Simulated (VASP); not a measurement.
Input of a VASP 6.6.1 run:

Contents of INCAR:

```
SYSTEM = C
PREC = Accurate
ENCUT = 520
EDIFF = 1E-6
ISMEAR = 0
SIGMA = 0.1
LREAL = .FALSE.
LASPH = .TRUE.
NELM = 120
ALGO = Normal
ISIF = 2
LWAVE = .FALSE.
LCHARG = .FALSE.
LDIPOL = .TRUE.
IDIPOL = 3
DIPOL = 0.5 0.5 0.500
GGA = PE
IVDW = 12
NBANDS = 16
GGA_COMPAT = .FALSE.
NELMDL = -8
```

File KPOINTS:

```
Automatic mesh
0
G
  9 9 1
  0 0 0
```

Contents of POSCAR:

```
C
1.0
    2.4649740435      0.0000000000      0.0000000000
   -1.2324870217      2.1347301413      0.0000000000
    0.0000000000      0.0000000000     32.7441729557
C
4
Direct
    0.0000000000      0.0000000000      0.4485086021
    0.6666666667      0.3333333333      0.4485086021
    0.0000000000      0.0000000000      0.5514913979
    0.3333333333      0.6666666667      0.5514913979
```

Potentials or basis: VASP PAW PBE potentials, release 64 (C).

The run is started by

```console
$ cat potpaw_PBE.64/C/POTCAR > POTCAR
$ mpirun -np 1 vasp_std > vasp.out
```

**Question.** Predict the largest force.

**Answer.** 0.021 eV/Å.

**Question.** Estimate the dispersion energy per atom.

**Answer.** -0.119 eV.

**Question.** What does it give for the band gap on the k mesh?

**Answer.** Zero (filled and empty bands touch).

Forces on the atoms (eV/Å):
```
C    0.000  0.000  0.021
C    0.000  0.000 -0.016
C    0.000  0.000 -0.021
C    0.000  0.000  0.016
```

Caveat: the cell differs from its parent crystal (a layer taken out of the bulk).

Time and hardware: the PBE+D3(BJ) single point behind this (4 atoms in its input) needed 53 s (wall time) on one MPI rank of Intel Xeon 8481C. The host was shared with other jobs.
